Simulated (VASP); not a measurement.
# Mn (Im-3m) in VASP: a series of runs

Aim: see how the results for Mn move with the level of theory and the settings. Levels: PBE, r2SCAN. Tasks: single point.

Everything below comes from runs of VASP 6.6.1. Logs are shortened: lines on timing, memory, paths and dates and some standing lists are left out, and cuts for length are marked.

**1. The cell of the first run**

It takes space group Im-3m (No. 229, cubic). Conventional cell: a = 2.838 Å, b = 2.838 Å, c = 2.838 Å, α = 90.00°, β = 90.00°, γ = 90.00°. Mn (site symmetry m-3m) has 14 Mn at 2.46 to 2.84 Å within 3.2 Å.

**2. Single point, PBE**

Input file INCAR:

```
PREC     = Accurate       # precision mode
ENCUT    = 520            # plane-wave cutoff, eV
EDIFF    = 1E-6           # SCF threshold, eV
ISMEAR   = -1             # smearing method
SIGMA    = 0.06122561905347299 # smearing width, eV
LREAL    = F              # projectors in reciprocal space
LASPH    = T              # aspherical terms in the spheres
NELM     = 60             # most SCF steps
ALGO     = Normal         # electronic algorithm
ISIF     = 2              # what is computed and relaxed
LWAVE    = F              # write WAVECAR
LCHARG   = T              # write CHGCAR
GGA      = PE             # functional
LELF     = T              # ELF
LVHAR    = T            
NBANDS   = 12             # bands
```

Input file KPOINTS:

```
Automatic mesh
0
Gamma
  19 19 19
```

Input file POSCAR:

```
Mn
1.0
   -1.4192021445      1.4192021445      1.4192021445
    1.4192021445     -1.4192021445      1.4192021445
    1.4192021445      1.4192021445     -1.4192021445
Mn
1
Direct
    0.0000000000      0.0000000000      0.0000000000
```

Potentials or basis: VASP PAW PBE potentials, release 64 (Mn_pv).

On the command line:

```sh
> cat potpaw_PBE.64/Mn_pv/POTCAR > POTCAR
> mpirun -np 1 vasp_std > vasp.out
```

OUTCAR:

```text
PREC = Accurate
   ENCUT = 520
   EDIFF = 1E-6
   ISMEAR = -1
   LREAL = F
   LASPH = T
   NELM = 60
   ISIF = 2
   GGA = PE

 ion  position               nearest neighbor table
   1  0.000  0.000  0.000-

  LATTYP: Found a body centered cubic cell.
 ALAT       =     2.8384042890

  Lattice vectors:

 A1 = (  -1.4192021445,   1.4192021445,   1.4192021445)
 A2 = (   1.4192021445,  -1.4192021445,   1.4192021445)
 A3 = (   1.4192021445,   1.4192021445,  -1.4192021445)

Analysis of symmetry for initial positions (statically):
=====================================================================
 Subroutine PRICEL returns:
 Original cell was already a primitive cell.

 Routine SETGRP: Setting up the symmetry group for a
 body centered cubic supercell.

 Subroutine GETGRP returns: Found 48 space group operations
 (whereof 48 operations were pure point group operations)
 out of a pool of 48 trial point group operations.

The static configuration has the point symmetry O_h .

Analysis of symmetry for dynamics (positions and initial velocities):
=====================================================================
 Subroutine PRICEL returns:
 Original cell was already a primitive cell.

 Routine SETGRP: Setting up the symmetry group for a
 body centered cubic supercell.

 Subroutine GETGRP returns: Found 48 space group operations
 (whereof 48 operations were pure point group operations)
 out of a pool of 48 trial point group operations.

The dynamic configuration has the point symmetry O_h .

 Subroutine INISYM returns: Found 48 space group operations
 (whereof 48 operations are pure point group operations),
 and found     1 'primitive' translations

----------------------------------------------------------------------------------------

                                     Primitive cell

  volume of cell :      11.4339

  direct lattice vectors                    reciprocal lattice vectors
    -1.419202145  1.419202145  1.419202145     0.000000000  0.352310629  0.352310629
     1.419202145 -1.419202145  1.419202145     0.352310629  0.000000000  0.352310629
     1.419202145  1.419202145 -1.419202145     0.352310629  0.352310629  0.000000000

  length of vectors
     2.458130220  2.458130220  2.458130220     0.498242469  0.498242469  0.498242469

  position of ions in fractional coordinates (direct lattice)
     0.000000000  0.000000000  0.000000000

  ion indices of the primitive-cell ions
   primitive index   ion index
                 1           1

----------------------------------------------------------------------------------------

 KPOINTS: Automatic mesh

Automatic generation of k-mesh.
 Grid dimensions read from file:
 generate k-points for:   19   19   19

 Generating k-lattice:

  Cartesian coordinates                     Fractional coordinates (reciprocal lattice)
     0.000000000  0.018542665  0.018542665     0.052631579  0.000000000  0.000000000
     0.018542665  0.000000000  0.018542665     0.000000000  0.052631579  0.000000000
     0.018542665  0.018542665  0.000000000     0.000000000  0.000000000  0.052631579

  Length of vectors
     0.026223288  0.026223288  0.026223288

  Shift w.r.t. Gamma in fractional coordinates (k-lattice)
     0.000000000  0.000000000  0.000000000

 Subroutine IBZKPT returns following result:
 ===========================================

 Found    220 irreducible k-points:

 Following reciprocal coordinates:
            Coordinates               Weight
  0.000000  0.000000  0.000000      1.000000
  0.052632  0.000000  0.000000     12.000000
  0.105263  0.000000  0.000000     12.000000
  0.157895  0.000000  0.000000     12.000000
  0.210526  0.000000  0.000000     12.000000
  0.263158  0.000000  0.000000     12.000000
[... 16 lines left out ...]
  0.263158  0.105263  0.000000     48.000000
  0.315789  0.105263  0.000000     48.000000
 [... further k-points ...]
   k-points           NKPTS =    220   k-points in BZ     NKDIM =    220   number of bands    NBANDS=     12
   number of dos      NEDOS =    301   number of ions     NIONS =      1
   total plane-waves  NPLWV =   5832
   dimension x,y,z NGX =    18 NGY =   18 NGZ =   18
   dimension x,y,z NGXF=    36 NGYF=   36 NGZF=   36
   ions per type =               1
   NGX,Y,Z   is equivalent  to a cutoff of  12.17, 12.17, 12.17 a.u.
   NGXF,Y,Z  is equivalent  to a cutoff of  24.35, 24.35, 24.35 a.u.
 SYSTEM =  unknown system
   PREC   = accura    normal or accurate (medium, high low for compatibility)
   ISTART =      0    job   : 0-new  1-cont  2-samecut
   ICHARG =      2    charge: 1-file 2-atom 10-const
   ISPIN  =      1    spin polarized calculation?
   LNONCOLLINEAR =      F non collinear calculations
   LSORBIT =      F    spin-orbit coupling
   LASPH  =      T    aspherical Exc in radial PAW
   ENCUT  =  520.0 eV  38.22 Ry    6.18 a.u.   4.57  4.57  4.57*2*pi/ulx,y,z
   NELM   =     60;   NELMIN=  2; NELMDL= -5     # of ELM steps
   EDIFF  = 0.1E-05   stopping-criterion for ELM
   LREAL  =      F    real-space projection
   EDIFFG = 0.1E-04   stopping-criterion for IOM
   NSW    =      0    number of steps for IOM
   IBRION =     -1    ionic relax: 0-MD 1-quasi-New 2-CG
   NFREE  =      0    steps in history (QN), initial steepest desc. (CG)
   ISIF   =      2    stress and relaxation
   ISYM   =      2    0-nonsym 1-usesym 2-fastsym
   POTIM  = 0.5000    time-step for ionic-motion
   TEBEG  =    0.0;   TEEND  =   0.0 temperature during run
   PSTRESS=    0.0 pullay stress
   NELECT =      13.0000    total number of electrons
   NUPDOWN=      -1.0000    fix difference up-down
   EMIN   =  10.00;   EMAX   =-10.00  energy-range for DOS
   EFERMI =   0.00;   METHOD = LEGACY
   ISMEAR =    -1;   SIGMA  =   0.06  broadening in eV -4-tet -1-fermi 0-gaus
   EFERMI_NEDOS =   21; number of points for ismear=-14 and -15
   IALGO  =     38    algorithm
   IMIX   =      4    mixing-type and parameters
     AMIX     =   0.40;   BMIX     =  1.00
     AMIX_MAG =   1.60;   BMIX_MAG =  1.00
  volume/ion in A,a.u.               =      11.43        77.16
  Fermi-wavevector in a.u.,A,eV,Ry     =   1.708671  3.228919 39.722963  2.919555
  Thomas-Fermi vector in A             =   2.787296
   LORBIT       =      0    0 simple, 1 ext, 2 COOP (PROOUT), +10 PAW based schemes
   GGA     = PE    functional components
   LHFCALC =     F    Hartree Fock is set to
   AEXX    =    0.0000 exact exchange contribution
   IVDW    =     0    specifies the selected vdW correction
   LEPSILON=     F    determine dielectric tensor
   LRPA    =     F    only Hartree local field effects (RPA)
 non-spin polarized calculation
  energy-cutoff  :      520.00
  volume of cell :       11.43
 maximum number of plane-waves:       321
   NGX =  9   NGY =  9   NGZ =  9

 number of electron      13.0000022 magnetization

 Free energy of the ion-electron system (eV)
  ---------------------------------------------------
  ext. energy  EPLUGINS =         0.00000000
  ---------------------------------------------------
  free energy    TOTEN  =        -8.81963554 eV

  energy without entropy =       -8.78961693  energy(sigma->0) =       -8.80462623

 E-fermi :   9.9507     XC(G=0): -13.6537

 val. band max:        9.9437622456   @ k =   0.4737   0.0526   0.0000
 cond. band min:       9.9510548294   @ k =  -0.4737   0.4737   0.1053
 fundamental gap:      0.0072925838
 Fermi energy:         9.9507150409

 k-point     1 :       0.0000    0.0000    0.0000
  band No.  band energies     occupation
      1     -38.0659      2.00000
      2     -38.0659      2.00000
      3     -38.0659      2.00000
      4       1.6141      2.00000
      5       8.4859      2.00000
      6       8.4859      2.00000
      7       8.4859      2.00000
      8      10.2674      0.01128
      9      10.2674      0.01127
     10      33.1797      0.00000
     11      33.1797      0.00000
     12      33.1797      0.00000

 k-point     2 :       0.0526    0.0000    0.0000
  band No.  band energies     occupation
      1     -38.0833      2.00000
      2     -38.0715      2.00000
      3     -38.0660      2.00000
      4       1.7322      2.00000
      5       8.4461      2.00000
      6       8.4807      2.00000
      7       8.5580      2.00000
      8      10.2241      0.02275
      9      10.2703      0.01075
     10      32.7397      0.00000
     11      33.1088      0.00000
     12      33.2157      0.00000

 k-point     3 :       0.1053    0.0000    0.0000
  band No.  band energies     occupation
      1     -38.1334      2.00000
      2     -38.0875      2.00000
      3     -38.0661      2.00000
      4       2.0792      2.00000
      5       8.3326      2.00000
      6       8.4553      2.00000
      7       8.7700      2.00000
      8      10.1184      0.12137
      9      10.2800      0.00918
     10      31.5566      0.00000
     11      32.8034      0.00000
     12      33.3147      0.00000
[... 286 lines left out ...]
 k-point    23 :       0.2632    0.1053    0.0000
  band No.  band energies     occupation
      1     -38.5097      2.00000
      2     -38.2159      2.00000
      3     -38.0906      2.00000
      4       5.0590      2.00000
      5       7.5363      2.00000
      6       8.0721      2.00000
      7       9.9734      0.81701
      8      10.5205      0.00018
      9      11.0342      0.00000
     10      23.6336      0.00000
     11      27.6750      0.00000
     12      31.6120      0.00000

 k-point    24 :       0.3158    0.1053    0.0000
  band No.  band energies     occupation
      1     -38.5820      2.00000
      2     -38.2489      2.00000
      3     -38.0915      2.00000
      4       5.4465      2.00000
      5       7.3751      2.00000
      6       8.4355      2.00000
      7      10.0931      0.17794
      8      10.6011      0.00005
      9      11.6737      0.00000
     10      21.5902      0.00000
     11      26.9906      0.00000
     12      30.6223      0.00000

 [... further k-points ...]

------------------------ aborting loop because EDIFF is reached ----------------------------------------

  FORCE on cell =-STRESS in cart. coord.  units (eV):
  Direction    XX          YY          ZZ          XY          YZ          ZX
  --------------------------------------------------------------------------------------
  -------------------------------------------------------------------------------------
  Total       -1.0244397     -1.0244397     -1.0244397     -0.0000000      0.0000000      0.0000000
  in kB     -143.5503302   -143.5503302   -143.5503302     -0.0000000      0.0000000      0.0000000
  external PRESSURE =    -143.5503302 kB  Pullay stress =       0.0000000 kB

 VOLUME and BASIS-vectors are now :
 -----------------------------------------------------------------------------
  energy-cutoff  :      520.00
  volume of cell :       11.43
      direct lattice vectors                 reciprocal lattice vectors
    -1.419202145  1.419202145  1.419202145     0.000000000  0.352310629  0.352310629
     1.419202145 -1.419202145  1.419202145     0.352310629  0.000000000  0.352310629
     1.419202145  1.419202145 -1.419202145     0.352310629  0.352310629  0.000000000

 POSITION                                       TOTAL-FORCE (eV/Angst)
 -----------------------------------------------------------------------------------
      0.00000      0.00000      0.00000         0.000000     -0.000000      0.000000
 -----------------------------------------------------------------------------------
    total drift:                                0.000000      0.000000      0.000000

  FREE ENERGIE OF THE ION-ELECTRON SYSTEM (eV)
  ---------------------------------------------------
  free  energy   TOTEN  =        -8.8196355374 eV

  energy  without entropy=       -8.7896169309  energy(sigma->0) =       -8.80462623
```

Wall time 14 s (1 thread of Intel Xeon 6975P-C, shared host); peak memory 0.14 GiB.

Results:

```
Free energy : -8.8196 eV
Pressure    : -14.4 GPa
```

Caveat: the run has no spin polarisation. Spin polarisation is off, so any magnetic state and its effect on volume and gap are missing.

**3. Single point, r2SCAN**

This run uses another cell than the first one, of 9.92 Å³/atom, 0.868 times its volume.

Input file POSCAR:

```
Mn
1.0
   -1.3537493032      1.3537493032      1.3537493032
    1.3537493032     -1.3537493032      1.3537493032
    1.3537493032      1.3537493032     -1.3537493032
Mn
1
Direct
    0.0000000000      0.0000000000      0.0000000000
```

Input file INCAR.step1:

```
SYSTEM = Mn
PREC = Accurate
ENCUT = 520
ISMEAR = -1
SIGMA = 0.1
LREAL = .False.
LASPH = .True.
NELM = 80
NBANDS = 12
GGA = PE
ALGO = Normal
EDIFF = 1E-4
LWAVE = .True.
LCHARG = .False.
```

Input file INCAR.step2:

```
SYSTEM = Mn
PREC = Accurate
ENCUT = 520
EDIFF = 1E-6
ISMEAR = -1
SIGMA = 0.1
LREAL = .False.
LASPH = .True.
NELM = 80
ALGO = Normal
ISIF = 2
LWAVE = .False.
LCHARG = .True.
METAGGA = R2SCAN
LMIXTAU = .True.
LELF = .True.
LVHAR = .True.
NBANDS = 12
ISTART = 1
```

Input file KPOINTS:

```
regular mesh
0
Gamma
  17 17 17
  0 0 0
```

Potentials or basis: VASP PAW PBE potentials, release 64 (Mn_pv).

On the command line:

```sh
> cat potpaw_PBE.64/Mn_pv/POTCAR > POTCAR
> cp INCAR.step1 INCAR
> mpirun -np 1 vasp_std > vasp.out
> cp INCAR.step2 INCAR
> mpirun -np 1 vasp_std > vasp.out
```

Run time: 51 s. Hardware: 1 thread of Intel Xeon 6975P-C, shared host; peak memory 0.13 GiB.

Results (log left out):

- Free energy: -14.2197 eV
- Pressure: 20.2 GPa

Levels at points of the mesh, in eV from the Fermi level:
```
           k point  band 4  band 5  band 6  band 7  band 8  band 9
(0.00, 0.00, 0.00)   -9.64   -1.96   -1.96   -1.96    0.52    0.52
```

Caveat: the PAW data sets were made with another functional, which shifts forces and pressure a little; the run has no spin polarisation.

**4. Single point, r2SCAN**

This run uses another cell than the first one, of 9.92 Å³/atom, 0.868 times its volume.

POSCAR is that of step 3.

Input file INCAR.step1:

```
PREC     = Accurate       # precision mode
ENCUT    = 520            # plane-wave cutoff, eV
ISMEAR   = -1             # smearing method
SIGMA    = 0.1            # smearing width, eV
LREAL    = False          # projectors in reciprocal space
LASPH    = True           # aspherical terms in the spheres
NELM     = 100            # most SCF steps
NBANDS   = 12             # bands
GGA      = PE             # functional
ALGO     = Normal         # electronic algorithm
EDIFF    = 1E-4           # SCF threshold, eV
LWAVE    = True           # write WAVECAR
LCHARG   = False          # write CHGCAR
```

Input file INCAR.step2:

```
PREC     = Accurate       # precision mode
ENCUT    = 520            # plane-wave cutoff, eV
EDIFF    = 1E-6           # SCF threshold, eV
ISMEAR   = -1             # smearing method
SIGMA    = 0.1            # smearing width, eV
LREAL    = False          # projectors in reciprocal space
LASPH    = True           # aspherical terms in the spheres
NELM     = 100            # most SCF steps
ALGO     = Normal         # electronic algorithm
ISIF     = 2              # what is computed and relaxed
LWAVE    = False          # write WAVECAR
LCHARG   = True           # write CHGCAR
METAGGA  = R2SCAN         # meta-GGA
LMIXTAU  = True         
LELF     = True           # ELF
LVHAR    = True         
NBANDS   = 12             # bands
ISTART   = 1
```

Input file KPOINTS:

```
regular mesh
0
Gamma
  17 17 17
```

On the command line:

```sh
> cat potpaw_PBE.64/Mn_pv/POTCAR > POTCAR
> cp INCAR.step1 INCAR
> mpirun -np 1 vasp_std > vasp.out
> cp INCAR.step2 INCAR
> mpirun -np 1 vasp_std > vasp.out
```

It took 53 s on 1 thread of Intel Xeon 6975P-C, shared host; peak memory 0.13 GiB.

The run converged. Its results:

```
Free energy : -14.2197 eV
Pressure    : 20.2 GPa
```

Levels at points of the mesh, in eV from the Fermi level:
```
           k point  band 3  band 4  band 5  band 6  band 7  band 8  band 9  band 10
(0.00, 0.00, 0.00)  -49.82   -9.64   -1.96   -1.96   -1.96    0.52    0.52    25.15
```

Caveat: the PAW data sets were made with another functional, which shifts forces and pressure a little; the run has no spin polarisation.
